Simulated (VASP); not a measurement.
# Re (Fm-3m) in VASP: notebook

The runs below take Re through relaxation of cell and atoms, single point, with LDA.

Program: VASP 6.6.1. These are calculated values, not measurements. Logs are shortened: lines on timing, memory, paths and dates and some standing lists are left out, and cuts for length are marked.

### Step 1. The cell of the first run

Symmetry: Fm-3m, No. 225, cubic system. Conventional cell: a = 3.890 Å, b = 3.890 Å, c = 3.890 Å, α = 90.00°, β = 90.00°, γ = 90.00°. Within 3.6 Å of Re (site symmetry m-3m) lie 12 Re at 2.75 Å.

This isn't the form of Re at room conditions, which is hcp.

### Step 2. Relaxation of cell and atoms, LDA

Contents of INCAR:

```
PREC = Accurate ; ENCUT = 600
EDIFF = 1E-7 ; ISMEAR = 0
SIGMA = 0.05 ; LREAL = F
LASPH = T ; NELM = 120
ALGO = Normal ; ISIF = 3
LWAVE = F ; LCHARG = F
GGA = CA ; IBRION = 2
NSW = 80 ; EDIFFG = -0.03
GGA_COMPAT = F ; NELMIN = 4
```

Contents of KPOINTS:

```
Automatic mesh
0
Gamma
  5 5 5
```

Contents of POSCAR:

```
Re
1.0
    3.8900000000      0.0000000000      0.0000000000
    0.0000000000      3.8900000000      0.0000000000
    0.0000000000      0.0000000000      3.8900000000
Re
4
Direct
    0.0000000000      0.0000000000      0.0000000000
    0.0000000000      0.5000000000      0.5000000000
    0.5000000000      0.0000000000      0.5000000000
    0.5000000000      0.5000000000      0.0000000000
```

Potentials or basis: VASP PAW LDA potentials, release 64 (Re).

Command:

```sh
> cat potpaw_LDA.64/Re/POTCAR > POTCAR
> mpirun -np 1 vasp_std > vasp.out
```

OUTCAR:

```text
PREC = Accurate
   ENCUT = 600
   EDIFF = 1E-7
   ISMEAR = 0
   LREAL = F
   LASPH = T
   NELM = 120
   ISIF = 3
   GGA = CA
   IBRION = 2
   NSW = 80
   EDIFFG = -0.03
   NELMIN = 4

 ion  position               nearest neighbor table
   1  0.000  0.000  0.000-   2 2.75   3 2.75   4 2.75   2 2.75   3 2.75   2 2.75   4 2.75   2 2.75
                             3 2.75   4 2.75   3 2.75   4 2.75
   2  0.000  0.500  0.500-   1 2.75   3 2.75   4 2.75   1 2.75   4 2.75   1 2.75   3 2.75   1 2.75
                             3 2.75   4 2.75   4 2.75   3 2.75
   3  0.500  0.000  0.500-   1 2.75   2 2.75   4 2.75   1 2.75   4 2.75   2 2.75   4 2.75   4 2.75
                             1 2.75   2 2.75   1 2.75   2 2.75
   4  0.500  0.500  0.000-   1 2.75   2 2.75   3 2.75   2 2.75   3 2.75   1 2.75   3 2.75   3 2.75
                             1 2.75   2 2.75   2 2.75   1 2.75

  LATTYP: Found a simple cubic cell.
 ALAT       =     3.8900000000

  Lattice vectors:

 A1 = (   3.8900000000,   0.0000000000,   0.0000000000)
 A2 = (   0.0000000000,   3.8900000000,   0.0000000000)
 A3 = (   0.0000000000,   0.0000000000,   3.8900000000)

Analysis of symmetry for initial positions (statically):
=====================================================================
 Subroutine PRICEL returns following result:

  LATTYP: Found a face centered cubic cell.
 ALAT       =     3.8900000000

  Lattice vectors:

 A1 = (   1.9450000000,  -1.9450000000,   0.0000000000)
 A2 = (   1.9450000000,   0.0000000000,   1.9450000000)
 A3 = (   0.0000000000,  -1.9450000000,   1.9450000000)

   4 primitive cells build up your supercell.

 Routine SETGRP: Setting up the symmetry group for a
 simple cubic supercell.

 Subroutine GETGRP returns: Found 48 space group operations
 (whereof 48 operations were pure point group operations)
 out of a pool of 48 trial point group operations.

The static configuration has the point symmetry O_h .

Analysis of symmetry for dynamics (positions and initial velocities):
=====================================================================
 Subroutine PRICEL returns following result:

  LATTYP: Found a face centered cubic cell.
 ALAT       =     3.8900000000

  Lattice vectors:

 A1 = (   1.9450000000,  -1.9450000000,   0.0000000000)
 A2 = (   1.9450000000,   0.0000000000,   1.9450000000)
[... 80 lines left out ...]
   dimension x,y,z NGXF=    64 NGYF=   64 NGZF=   64
   ions per type =               4
   NGX,Y,Z   is equivalent  to a cutoff of  13.68, 13.68, 13.68 a.u.
   NGXF,Y,Z  is equivalent  to a cutoff of  27.35, 27.35, 27.35 a.u.
 SYSTEM =  unknown system
   PREC   = accura    normal or accurate (medium, high low for compatibility)
   ISTART =      0    job   : 0-new  1-cont  2-samecut
   ICHARG =      2    charge: 1-file 2-atom 10-const
   ISPIN  =      1    spin polarized calculation?
   LNONCOLLINEAR =      F non collinear calculations
   LSORBIT =      F    spin-orbit coupling
   LASPH  =      T    aspherical Exc in radial PAW
   ENCUT  =  600.0 eV  44.10 Ry    6.64 a.u.   7.77  7.77  7.77*2*pi/ulx,y,z
   NELM   =    120;   NELMIN=  4; NELMDL= -5     # of ELM steps
   EDIFF  = 0.1E-06   stopping-criterion for ELM
   LREAL  =      F    real-space projection
   EDIFFG = -.3E-01   stopping-criterion for IOM
   NSW    =     80    number of steps for IOM
   IBRION =      2    ionic relax: 0-MD 1-quasi-New 2-CG
   NFREE  =      1    steps in history (QN), initial steepest desc. (CG)
   ISIF   =      3    stress and relaxation
   ISYM   =      2    0-nonsym 1-usesym 2-fastsym
   POTIM  = 0.5000    time-step for ionic-motion
   TEBEG  =    0.0;   TEEND  =   0.0 temperature during run
   PSTRESS=    0.0 pullay stress
   NELECT =      28.0000    total number of electrons
   NUPDOWN=      -1.0000    fix difference up-down
   EMIN   =  10.00;   EMAX   =-10.00  energy-range for DOS
   EFERMI =   0.00;   METHOD = LEGACY
   ISMEAR =     0;   SIGMA  =   0.05  broadening in eV -4-tet -1-fermi 0-gaus
   EFERMI_NEDOS =   21; number of points for ismear=-14 and -15
   IALGO  =     38    algorithm
   IMIX   =      4    mixing-type and parameters
     AMIX     =   0.40;   BMIX     =  1.00
     AMIX_MAG =   1.60;   BMIX_MAG =  1.00
  volume/ion in A,a.u.               =      14.72        99.31
  Fermi-wavevector in a.u.,A,eV,Ry     =   1.277942  2.414961 22.220171  1.633136
  Thomas-Fermi vector in A             =   2.410513
   LORBIT       =      0    0 simple, 1 ext, 2 COOP (PROOUT), +10 PAW based schemes
   GGA     = CA    functional components
   LHFCALC =     F    Hartree Fock is set to
   AEXX    =    0.0000 exact exchange contribution
   IVDW    =     0    specifies the selected vdW correction
   LEPSILON=     F    determine dielectric tensor
   LRPA    =     F    only Hartree local field effects (RPA)
 conjugate gradient relaxation of ions
 non-spin polarized calculation
 Gauss-broadening in eV      SIGMA  =   0.05
  energy-cutoff  :      600.00
  volume of cell :       58.86
 maximum number of plane-waves:      1973
 NGX is ok and might be reduce to    32

--------------------------------------- Ionic step        1  -------------------------------------------

 number of electron      27.9999998 magnetization

 Free energy of the ion-electron system (eV)
  ---------------------------------------------------
  ext. energy  EPLUGINS =         0.00000000
  ---------------------------------------------------
  free energy    TOTEN  =       -54.71984475 eV

  energy without entropy =      -54.70930162  energy(sigma->0) =      -54.71457318

------------------------ aborting loop because EDIFF is reached ----------------------------------------

  FORCE on cell =-STRESS in cart. coord.  units (eV):
  Direction    XX          YY          ZZ          XY          YZ          ZX
  --------------------------------------------------------------------------------------
  -------------------------------------------------------------------------------------
  Total       -2.5826426     -2.5826426     -2.5826426     -0.0000000     -0.0000000      0.0000000
  in kB      -70.2952677    -70.2952677    -70.2952677     -0.0000000     -0.0000000      0.0000000
  external PRESSURE =     -70.2952677 kB  Pullay stress =       0.0000000 kB
[... 63 lines left out ...]
--------------------------------------- Ionic step        3  -------------------------------------------

 number of electron      27.9999997 magnetization

 Free energy of the ion-electron system (eV)
  ---------------------------------------------------
  ext. energy  EPLUGINS =         0.00000000
  ---------------------------------------------------
  free energy    TOTEN  =       -54.74281455 eV

  energy without entropy =      -54.73232128  energy(sigma->0) =      -54.73756792

 E-fermi :   8.3604     XC(G=0): -13.9349

 val. band max:        8.3588028929   @ k =   0.4000   0.4000   0.0000
 cond. band min:       8.3708456287   @ k =   0.4000   0.2000   0.0000
 fundamental gap:      0.0120427358
 Fermi energy:         8.3603580198

 k-point     1 :       0.0000    0.0000    0.0000
  band No.  band energies     occupation
      1      -1.8431      2.00000
      2       1.3427      2.00000
      3       1.3427      2.00000
      4       1.3427      2.00000
      5       2.2304      2.00000
      6       2.2304      2.00000
[... 230 lines left out ...]
  FREE ENERGIE OF THE ION-ELECTRON SYSTEM (eV)
  ---------------------------------------------------
  free  energy   TOTEN  =       -54.7428145547 eV

  energy  without entropy=      -54.7323212774  energy(sigma->0) =      -54.73756792

 reached required accuracy - stopping structural energy minimisation
```

OSZICAR:

```text
N       E                     dE             d eps       ncg     rms          rms(c)
DAV:   1     0.399037851371E+03    0.39904E+03   -0.11721E+04   384   0.177E+03
DAV:   2    -0.886516804785E+01   -0.40790E+03   -0.39682E+03   526   0.101E+03
DAV:   3    -0.527813264200E+02   -0.43916E+02   -0.41366E+02   604   0.351E+02
[... 30 lines left out ...]
DAV:   4    -0.547426274283E+02   -0.37129E-03   -0.49247E-03   638   0.910E-01    0.212E-01
DAV:   5    -0.547427827495E+02   -0.15532E-03   -0.11827E-03   646   0.434E-01    0.326E-02
DAV:   6    -0.547428114052E+02   -0.28656E-04   -0.57170E-05   642   0.126E-01    0.407E-02
DAV:   7    -0.547428145431E+02   -0.31379E-05   -0.43510E-06   614   0.249E-02    0.416E-03
DAV:   8    -0.547428145547E+02   -0.11588E-07   -0.21186E-07   328   0.519E-03
   3 F= -.54742815E+02 E0= -.54737568E+02  d E =-.229698E-01
```

It took 52 s on 1 thread of Intel Xeon (Emerald Rapids), shared host; peak memory 0.16 GiB.

What came out:

* Free energy: -54.7428 eV
* Relaxed volume: 14.47 Å³/atom
* Relaxed cell: a = 3.868 Å, b = 3.868 Å, c = 3.868 Å, α = 90.00°, β = 90.00°, γ = 90.00°
* Space group after relaxing (to 0.1 Å): Fm-3m (No. 225)
* Energy gained by relaxing: 5.7 meV/atom
* Ionic steps: 3
* Pressure after relaxing: -0.3 GPa
* Band gap on the k mesh: zero (bands 14 and 15 overlap by 3.92 eV)

Step by step:
| step | energy change (eV) | largest force (eV/Å) | pressure (GPa) | volume (Å³) |
| --- | --- | --- | --- | --- |
| 1 | 0.0000 | 0.0000 | -7.03 | 58.86 |
| 2 | 0.4530 | 0.0000 | 38.07 | 53.53 |
| 3 | -0.0230 | 0.0000 | -0.27 | 57.87 |

Final structure:
```
Re
1.0
     3.86798    0.00000    0.00000
     0.00000    3.86798    0.00000
     0.00000    0.00000    3.86798
Re
4
Direct
  0.00000 0.00000 0.00000
  0.00000 0.50000 0.50000
  0.50000 0.00000 0.50000
  0.50000 0.50000 0.00000
```

Caveat: spin-orbit coupling is left out, which moves the levels of the heavy elements.

### Step 3. Single point, LDA

This run uses another cell than the first one, of 14.40 Å³/atom.

Contents of INCAR:

```
PREC = Accurate
ENCUT = 600
EDIFF = 1E-6
ISMEAR = 0
SIGMA = 0.05
LREAL = F
LASPH = T
NELM = 120
ALGO = Normal
ISIF = 2
LWAVE = F
LCHARG = T
LELF = T
LVHAR = T
NBANDS = 22
GGA_COMPAT = F
```

Contents of KPOINTS:

```
regular mesh
0
Gamma
  5 5 5
```

Contents of POSCAR:

```
Re
1.0
    3.8620139062      0.0000000000      0.0000000000
    0.0000000000      3.8620139062      0.0000000000
    0.0000000000      0.0000000000      3.8620139062
Re
4
Direct
    0.0000000000      0.0000000000      0.0000000000
    0.0000000000      0.5000000000      0.5000000000
    0.5000000000      0.0000000000      0.5000000000
    0.5000000000      0.5000000000      0.0000000000
```

Potentials or basis: VASP PAW LDA potentials, release 64 (Re).

Command:

```sh
> cat potpaw_LDA.64/Re/POTCAR > POTCAR
> mpirun -np 1 vasp_std > vasp.out
```

Run time: 9.9 s. Hardware: 1 thread of Intel Xeon 8481C, shared host; peak memory 0.15 GiB.

The run converged. Its results:

| Property | Result |
| --- | --- |
| Free energy | -54.7414 eV |
| Pressure | 1.6 GPa |
| Band gap on the k mesh | zero (bands 14 and 15 overlap by 3.95 eV) |

Levels at points of the mesh, in eV from the Fermi level:
```
           k point  band 9  band 10  band 11  band 12  band 13  band 14  band 15  band 16  band 17  band 18
(0.00, 0.00, 0.00)   -2.02    -2.02     1.25     1.25     3.01     3.01     3.01     3.85     3.85     3.86
```

Caveat: spin-orbit coupling is left out, which moves the levels of the heavy elements.
